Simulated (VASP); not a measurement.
Write the native input for VASP 6.6.1 that does the following.

```yaml
Task: single point
Functional: PBE-based screened hybrid with 25 % exact exchange
Potentials_or_basis: VASP PAW PBE potentials, release 64 (Mn_pv, S)
Cutoff: 520 eV
k_mesh: 4 × 4 × 2
Occupations: gaussian, width 0.05 eV
Spin: collinear spin, antiferromagnetic start
Starting_moments: "[5.0, -5.0, 0.0, 0.0] μB"
Dipole_correction: no
Grid_for_exact_exchange_PRECFOCK: Normal
Share_of_exact_exchange: 0.25
Further_INCAR_settings: ALGO = Normal; EDIFF = 1e-06; NBANDS = 31
Screening_parameter: 0.15 1/Å
```

Crystal: MnS.

```
Mn S
1.0
     3.99984    0.00000    0.00000
    -1.99992    3.46396    0.00000
     0.00000    0.00000    6.35556
Mn S
2 2
Direct
  0.33333 0.66667 0.00700
  0.66667 0.33333 0.50700
  0.33333 0.66667 0.37800
  0.66667 0.33333 0.87800
```

The input as run:

POSCAR

```
MnS
1.0
    3.9998416730     -0.0000000001      0.0000000000
   -1.9999208364      3.4639645000      0.0000000000
    0.0000000000      0.0000000000      6.3555563023
Mn S
2 2
Direct
    0.3333333333      0.6666666667      0.0070008098
    0.6666666667      0.3333333333      0.5070001545
    0.3333333333      0.6666666667      0.3779995829
    0.6666666667      0.3333333333      0.8779994528
```

INCAR.step1

```
SYSTEM = MnS
ALGO = Normal
EDIFF = 1E-5
ENCUT = 520
GGA = PE
ISIF = 2
ISMEAR = 0
ISPIN = 2
KPAR = 2
LASPH = .True.
LMAXMIX = 4
LORBIT = 11
LREAL = .False.
LWAVE = .True.
MAGMOM = 5 -5 0 0
NBANDS = 31
NELM = 150
PREC = Accurate
SIGMA = 0.05
```

INCAR.step2

```
SYSTEM = MnS
AEXX = 0.25
ALGO = Normal
EDIFF = 1E-6
ENCUT = 520
GGA = PE
HFSCREEN = 0.15
ISIF = 2
ISMEAR = 0
ISPIN = 2
ISTART = 1
KPAR = 2
LASPH = .True.
LCHARG = .True.
LHFCALC = .True.
LMAXMIX = 4
LORBIT = 11
LREAL = .False.
LVHAR = .True.
LWAVE = .False.
MAGMOM = 5 -5 0 0
NBANDS = 31
NELM = 150
PREC = Accurate
PRECFOCK = Normal
SIGMA = 0.05
```

KPOINTS

```
k-points
0
Gamma
  4 4 2
  0 0 0
```

Potentials or basis: VASP PAW PBE potentials, release 64 (Mn_pv, S).

Command:

```sh
$ cat potpaw_PBE.64/Mn_pv/POTCAR potpaw_PBE.64/S/POTCAR > POTCAR
$ cp INCAR.step1 INCAR
$ mpirun -np 2 vasp_std > vasp.out
$ cp INCAR.step2 INCAR
$ mpirun -np 2 vasp_std > vasp.out
```

It gave:

| Quantity | Value |
| --- | --- |
| Pressure | 1.4 GPa |
| Largest force | 0.286 eV/Å |
| Band gap on the k mesh | 3.48 eV |
| Net moment | 0.00 μB per cell |
| Site moments | Mn +4.46, -4.46; S -0.02, +0.02 μB |
| Valence electrons inside the program's atomic spheres | Mn 11.35; S 3.81 |

Caveat: the k points lie up to 0.49 Å⁻¹ apart; the antiferromagnetic order is the one typed at the start, and another may lie lower; the PAW data sets were made with another functional, which shifts forces and pressure a little.

Run time: 23 min on 2 MPI ranks on Intel(R) Xeon(R) Platinum 8259CL CPU @ 2.50GHz (Skylake/Cascade Lake) (shared host), peak memory 0.37 GiB a rank.
